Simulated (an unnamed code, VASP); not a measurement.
# Br: VASP beside the unnamed code

```xyz
4
Lattice="3.4755 -2.0683 0.0000 3.4755 2.0683 0.0000 0.0000 0.0000 8.3811" Properties=species:S:1:pos:R:3 pbc="T T T"
Br    3.4755   -1.4210    1.0047
Br    3.4755   -0.6474    5.1953
Br    3.4755    1.4210    7.3763
Br    3.4755    0.6474    3.1858
```

Alike in both runs: task relaxation of cell and atoms; functional PBEsol; k mesh 8 × 8 × 4; occupations gaussian, width 0.02 eV; no spin polarisation.

|  | VASP | unnamed code |
| --- | --- | --- |
| version | VASP 6.6.1 | unnamed code |
| potentials or method | VASP PAW PBE potentials, release 64 (Br) | scalar-relativistic, plane waves, PAW |
| plane-wave cutoff (eV) | 600 | 420 |
| valence electrons in the cell | 28 | 28 |

The unnamed code gave:

| Quantity | Value |
| --- | --- |
| gap on the k mesh at the Fermi level, each at its own relaxed structure (eV) | 1.20 |
| relaxed volume (Å³/atom) | 30.84 |
| relaxed length of the cell vector where the two differ most in proportion (Å) | 8.536 |

Which values does VASP return?

gap on the k mesh at the Fermi level, each at its own relaxed structure (eV): 1.21; relaxed volume (Å³/atom): 30.87; relaxed length of the cell vector where the two differ most in proportion (Å): 8.530.

VASP's potentials were made for PBE, not for PBEsol.

Run times:

|  | VASP | unnamed code |
| --- | --- | --- |
| wall time | not given | 51 s |
| run on | 1 core | 1 thread |
| processor | Intel Xeon 8259CL | Arm Neoverse V1 |
| launch command | `mpirun -np 1 vasp_std > vasp.out` | `dft run input.yaml --threads 1 --pin off --max-ram 2560MiB --backend cpu --events-out ev --progress --plain --runs-dir out` |

Each run was timed once on a shared host, so it is rough. The unnamed code's time covers its whole relaxation, of 6 steps. The unnamed code was a development build.
